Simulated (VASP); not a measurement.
# TmI4 (P4/mmm) in VASP: relaxation of cell and atoms with PBE

Aim: the relaxation of cell and atoms of TmI4 with PBE.

All numbers are computed with VASP 6.6.1; they aren't measurements. Logs are shortened: lines on timing, memory, paths and dates and some standing lists are left out, and cuts for length are marked.

**1. The cell of the first run**

The structure is tetragonal, space group P4/mmm (No. 123). The conventional cell has a = 6.692 Å, b = 6.692 Å, c = 4.843 Å, α = 90.00°, β = 90.00°, γ = 90.00°. Within 3.3 Å of Tm (site symmetry 4/mmm) lie 4 I at 2.51 Å. Within 3.3 Å of I (site symmetry m2m) lie 1 Tm at 2.51 Å and 2 I at 3.14 Å.

The cell was generated, and may not be a known phase.

**2. Relaxation of cell and atoms, PBE**

INCAR reads:

```
ALGO = Normal ; EDIFF = 1E-7
EDIFFG = -0.08 ; ENCUT = 500
GGA = PE ; GGA_COMPAT = F
IBRION = 2 ; ISIF = 3
ISMEAR = 0 ; LASPH = T
LCHARG = F ; LMAXMIX = 6
LREAL = F ; LWAVE = F
NELM = 200 ; NELMIN = 4
NSW = 36 ; PREC = Accurate
SIGMA = 0.2
```

KPOINTS reads:

```
k-points
0
Gamma
  3 3 4
```

POSCAR reads:

```
TmI4
1.0
    6.6921002200      0.0000000000      0.0000000000
    0.0000000000      6.6921002200      0.0000000000
    0.0000000000      0.0000000000      4.8431189000
Tm I
1 4
Direct
    0.0000000000      0.0000000000      0.5000000000
    0.7347430500      0.7347430500      0.5000000000
    0.2652569500      0.2652569500      0.5000000000
    0.2652569500      0.7347430500      0.5000000000
    0.7347430500      0.2652569500      0.5000000000
```

Potentials or basis: VASP PAW PBE potentials, release 64 (Tm_3, I), 4f in core.

Started as:

```
> cat potpaw_PBE.64/Tm_3/POTCAR potpaw_PBE.64/I/POTCAR > POTCAR
> mpirun -np 1 vasp_std > vasp.out
```

OUTCAR:

```text
EDIFF = 1E-7
   EDIFFG = -0.08
   ENCUT = 500
   GGA = PE
   IBRION = 2
   ISIF = 3
   ISMEAR = 0
   LASPH = T
   LREAL = F
   NELM = 200
   NELMIN = 4
   NSW = 36
   PREC = Accurate

 ion  position               nearest neighbor table
   1  0.000  0.000  0.500-   2 2.51   3 2.51   4 2.51   5 2.51
   2  0.735  0.735  0.500-   1 2.51   4 3.14   5 3.14   5 3.55   4 3.55
   3  0.265  0.265  0.500-   1 2.51   4 3.14   5 3.14   4 3.55   5 3.55
   4  0.265  0.735  0.500-   1 2.51   2 3.14   3 3.14   3 3.55   2 3.55
   5  0.735  0.265  0.500-   1 2.51   2 3.14   3 3.14   3 3.55   2 3.55

  LATTYP: Found a simple tetragonal cell.
 ALAT       =     6.6921002200
 C/A-ratio  =     0.7237068694

  Lattice vectors:

 A1 = (   6.6921002200,   0.0000000000,   0.0000000000)
 A2 = (   0.0000000000,   6.6921002200,   0.0000000000)
 A3 = (   0.0000000000,   0.0000000000,   4.8431189000)

Analysis of symmetry for initial positions (statically):
=====================================================================
 Subroutine PRICEL returns:
 Original cell was already a primitive cell.

 Routine SETGRP: Setting up the symmetry group for a
 simple tetragonal supercell.

 Subroutine GETGRP returns: Found 16 space group operations
 (whereof 16 operations were pure point group operations)
 out of a pool of 16 trial point group operations.

The static configuration has the point symmetry D_4h.

Analysis of symmetry for dynamics (positions and initial velocities):
=====================================================================
 Subroutine PRICEL returns:
 Original cell was already a primitive cell.

 Routine SETGRP: Setting up the symmetry group for a
 simple tetragonal supercell.

 Subroutine GETGRP returns: Found 16 space group operations
 (whereof 16 operations were pure point group operations)
 out of a pool of 16 trial point group operations.

The dynamic configuration has the point symmetry D_4h.

 Subroutine INISYM returns: Found 16 space group operations
 (whereof 16 operations are pure point group operations),
 and found     1 'primitive' translations

----------------------------------------------------------------------------------------

                                     Primitive cell

  volume of cell :     216.8952

  direct lattice vectors                    reciprocal lattice vectors
     6.692100220  0.000000000  0.000000000     0.149429920  0.000000000  0.000000000
     0.000000000  6.692100220  0.000000000     0.000000000  0.149429920  0.000000000
     0.000000000  0.000000000  4.843118900     0.000000000  0.000000000  0.206478515

  length of vectors
     6.692100220  6.692100220  4.843118900     0.149429920  0.149429920  0.206478515

[... 91 lines left out ...]
  volume/ion in A,a.u.               =      43.38       292.74
  Fermi-wavevector in a.u.,A,eV,Ry     =   0.907943  1.715764 11.216113  0.824361
  Thomas-Fermi vector in A             =   2.031811
   LORBIT       =      0    0 simple, 1 ext, 2 COOP (PROOUT), +10 PAW based schemes
   GGA     = PE    functional components
   LHFCALC =     F    Hartree Fock is set to
   AEXX    =    0.0000 exact exchange contribution
   IVDW    =     0    specifies the selected vdW correction
   LEPSILON=     F    determine dielectric tensor
   LRPA    =     F    only Hartree local field effects (RPA)
 conjugate gradient relaxation of ions
 non-spin polarized calculation
 Gauss-broadening in eV      SIGMA  =   0.20
  energy-cutoff  :      500.00
  volume of cell :      216.90
 maximum number of plane-waves:      5562
 NGX is ok and might be reduce to    50
   NGX = 25   NGY = 25   NGZ = 17

--------------------------------------- Ionic step        1  -------------------------------------------

 number of electron      36.9999996 magnetization

 Free energy of the ion-electron system (eV)
  ---------------------------------------------------
  ext. energy  EPLUGINS =         0.00000000
  ---------------------------------------------------
  free energy    TOTEN  =        -9.58981284 eV

  energy without entropy =       -9.53899391  energy(sigma->0) =       -9.56440337

------------------------ aborting loop because EDIFF is reached ----------------------------------------

  FORCE on cell =-STRESS in cart. coord.  units (eV):
  Direction    XX          YY          ZZ          XY          YZ          ZX
  --------------------------------------------------------------------------------------
  -------------------------------------------------------------------------------------
  Total       34.1832016     34.1832016      0.2855095      0.0000000      0.0000000     -0.0000000
  in kB      252.5069378    252.5069378      2.1090221      0.0000000      0.0000000     -0.0000000
  external PRESSURE =     169.0409659 kB  Pullay stress =       0.0000000 kB
[... 98 lines left out ...]
  FREE ENERGIE OF THE ION-ELECTRON SYSTEM (eV)
  ---------------------------------------------------
  free  energy   TOTEN  =       -13.5196012329 eV

  energy  without entropy=      -13.4726806990  energy(sigma->0) =      -13.49614097

 E-fermi :   0.3117     XC(G=0):  -6.6039

 val. band max:        0.1384447935   @ k =   0.0000   0.0000   0.5000
 cond. band min:       0.4033575734   @ k =   0.3333   0.0000   0.0000
 fundamental gap:      0.2649127799
 Fermi energy:         0.3116809694

 k-point     1 :       0.0000    0.0000    0.0000
  band No.  band energies     occupation
      1     -26.1880      2.00000
      2     -25.6834      2.00000
      3     -25.6834      2.00000
      4     -11.9304      2.00000
      5     -11.3375      2.00000
      6     -11.3375      2.00000
[... 214 lines left out ...]
     21       2.7476      0.00000
     22       2.9762      0.00000

[... ionic steps 4 to 16 ...]

--------------------------------------- Ionic step       17  -------------------------------------------

 number of electron      36.9999994 magnetization

------------------------ aborting loop because EDIFF is reached ----------------------------------------
[... 73 lines left out ...]
--------------------------------------- Ionic step       19  -------------------------------------------

 number of electron      36.9999998 magnetization

 Free energy of the ion-electron system (eV)
  ---------------------------------------------------
  ext. energy  EPLUGINS =         0.00000000
  ---------------------------------------------------
  free energy    TOTEN  =       -13.99257815 eV

  energy without entropy =      -13.89421728  energy(sigma->0) =      -13.94339771

 E-fermi :  -1.6440     XC(G=0):  -5.3863

 val. band max:       -1.7664816515   @ k =   0.3333   0.0000   0.5000
 cond. band min:      -1.6070967947   @ k =   0.3333   0.0000   0.0000
 fundamental gap:      0.1593848568
 Fermi energy:        -1.6439577146

 k-point     1 :       0.0000    0.0000    0.0000
  band No.  band energies     occupation
      1     -27.6208      2.00000
      2     -27.1695      2.00000
      3     -27.1695      2.00000
      4     -13.2905      2.00000
      5     -12.8567      2.00000
      6     -12.8567      2.00000
[... 246 lines left out ...]
  FREE ENERGIE OF THE ION-ELECTRON SYSTEM (eV)
  ---------------------------------------------------
  free  energy   TOTEN  =       -13.9925781483 eV

  energy  without entropy=      -13.8942172765  energy(sigma->0) =      -13.94339771

 reached required accuracy - stopping structural energy minimisation
```

OSZICAR:

```text
N       E                     dE             d eps       ncg     rms          rms(c)
DAV:   1     0.314006942991E+03    0.31401E+03   -0.13751E+04   396   0.133E+03
DAV:   2     0.263075158712E+02   -0.28770E+03   -0.28268E+03   606   0.365E+02
DAV:   3    -0.790035263054E+01   -0.34208E+02   -0.32964E+02   516   0.933E+01
[... 253 lines left out ...]
DAV:   8    -0.139925798868E+02   -0.80686E-05   -0.76575E-05   524   0.500E-02    0.745E-02
DAV:   9    -0.139925786905E+02    0.11962E-05   -0.51941E-05   396   0.384E-02    0.239E-02
DAV:  10    -0.139925783573E+02    0.33326E-06   -0.26865E-06   648   0.118E-02    0.133E-02
DAV:  11    -0.139925782171E+02    0.14015E-06   -0.54895E-07   420   0.444E-03    0.281E-03
DAV:  12    -0.139925781483E+02    0.68845E-07   -0.38010E-07   384   0.399E-03
  19 F= -.13992578E+02 E0= -.13943398E+02  d E =-.435208E-01
```

Run time: 7.4 min. Hardware: 1 thread of AMD EPYC 9R45 (Zen 5), shared host; peak memory 0.28 GiB.

Results:

```
Free energy                           : -13.9926 eV
Relaxed cell                          : a = 7.972 Å, b = 7.972 Å, c = 6.114 Å, α = 90.00°, β = 90.00°, γ = 90.00°
Space group after relaxing (to 0.1 Å) : P4/mmm (No. 123)
Energy gained by relaxing             : 880.6 meV/atom
Ionic steps                           : 19
Pressure after relaxing               : 0.0 GPa
Largest force after relaxing          : 0.010 eV/Å
Band gap on the k mesh                : zero (an odd number of electrons rules out a gap without spin polarisation)
```

Forces on the atoms (eV/Å):
```
Tm   0.000  0.000  0.000
I    0.007  0.007  0.000
I   -0.007 -0.007  0.000
I   -0.007  0.007  0.000
I    0.007 -0.007  0.000
```

Step by step:
```csv
step,energy change (eV),largest force (eV/Å),pressure (GPa),volume (Å³)
1,0.0000,3.2693,16.90,216.90
2,-0.8529,1.4742,-3.36,384.62
3,-3.9298,1.1021,-0.17,282.75
4,-3.9500,1.0249,0.21,279.20
5,-3.9562,0.9533,0.55,276.20
6,-4.1058,0.7008,0.27,284.16
7,-4.3130,0.1641,0.03,308.93
8,-4.3282,0.0568,0.06,315.88
9,-4.3324,0.0279,0.11,321.88
10,-4.3325,0.0408,0.12,322.84
11,-4.3396,0.0094,0.05,327.19
12,-4.3540,0.0825,-0.16,340.32
13,-4.3567,0.2554,-0.49,367.03
14,-4.3592,0.2003,-0.39,358.15
15,-4.3607,0.1962,-0.38,358.82
16,-4.3649,0.1838,-0.36,360.84
17,-4.3727,0.1594,-0.31,364.87
18,-4.3857,0.1101,-0.21,372.85
19,-4.4028,0.0103,-0.03,388.56
```

Final structure:
```
Tm I
1.0
     7.97174    0.00000    0.00000
     0.00000    7.97174    0.00000
     0.00000    0.00000    6.11432
Tm I
1 4
Direct
  0.00000 0.00000 0.50000
  0.74518 0.74518 0.50000
  0.25482 0.25482 0.50000
  0.25482 0.74518 0.50000
  0.74518 0.25482 0.50000
```

Caveat: the volume moved by over 15 % at a fixed basis, so the end points are rough; spin-orbit coupling is left out, which moves the levels of the heavy elements; this functional lacks dispersion, which binds layers or chains, so the pressure and a relaxed spacing across them are unreliable; the 4f electrons are frozen in the core, so they carry no moment and show no levels; an odd number of electrons without spin polarisation forces a metal; a magnetic or distorted state may lie lower; the run has no spin polarisation.

The gap in the log of VASP goes by the Fermi energy; the results here count the filled bands.